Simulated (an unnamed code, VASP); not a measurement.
## CdTe in VASP and in the unnamed code

File INCAR:

```
  PREC = Accurate
  ENCUT = 500
  EDIFF = 1E-6
  ISMEAR = 0
  SIGMA = 0.1
  LREAL = F
  LASPH = T
  NELM = 120
  ALGO = Normal
  ISIF = 2
  LWAVE = F
  LCHARG = F
  GGA = PE
  NBANDS = 16
  GGA_COMPAT = F
```

Contents of KPOINTS:

```
Automatic mesh
0
Gamma
  6 6 6
```

Contents of POSCAR:

```
CdTe
1.0
    0.0000000000      3.2405000000      3.2405000000
    3.2405000000      0.0000000000      3.2405000000
    3.2405000000      3.2405000000      0.0000000000
Cd Te
1 1
Direct
    0.0000000000      0.0000000000      0.0000000000
    0.2500000000      0.2500000000      0.2500000000
```

Input for the unnamed code:

```yaml
crystal:
  lattice:
    - [0.0, 3.2405, 3.2405]
    - [3.2405, 0.0, 3.2405]
    - [3.2405, 3.2405, 0.0]
  atoms:
    - { symbol: Cd, position: [0.0, 0.0, 0.0] }
    - { symbol: Te, position: [0.25, 0.25, 0.25] }
basis:
  ecutwfc: 420
kpoints:
  mp_grid: { grid: [6, 6, 6] }
hamiltonian:
  xc: pbe
  pseudopotentials: { kind: paw, paw: { folder: soft_1 } }
scf:
  occupations: { method: gaussian, width: 0.1 }
output:
  forces: true
  stress: true
  eigenvalues: true
```

Alike in both runs: task single point; functional PBE; k mesh 6 × 6 × 6; occupations gaussian, width 0.1 eV; no spin polarisation.

|  | VASP | unnamed code |
| --- | --- | --- |
| version | VASP 6.6.1 | unnamed code |
| potentials or method | VASP PAW PBE potentials, release 64 (Cd, Te) | scalar-relativistic, plane waves, PAW |
| plane-wave cutoff (eV) | 500 | 420 |
| valence electrons in the cell | 18 | 36 |

VASP gave:

| Item | Value |
| --- | --- |
| gap on the k mesh at the Fermi level (eV) | 0.77 |
| least direct gap on the mesh (eV) | 0.77 |
| pressure (GPa) | 2.7 |

Q: Which values does the unnamed code return?

A: gap on the k mesh at the Fermi level (eV): 0.77; least direct gap on the mesh (eV): 0.77; pressure (GPa): 2.6.

VASP's potentials hold 18 valence electrons a cell and the unnamed code's 36, so a difference there can come from the potentials and not from the codes.

Spin-orbit coupling is off throughout.

Run times:

- unnamed code: 1.3 s of wall time on 2 threads of an Intel Xeon Platinum 8375C (Ice Lake), started by `dft run input.yaml --threads 2 --pin off --max-ram 5120MiB --backend cpu --events-out ev --progress --plain --runs-dir out`.

Each time is that of a single run on a host shared with other jobs, which can slow it. A time includes anything else that the run computed. The unnamed code was a development build.
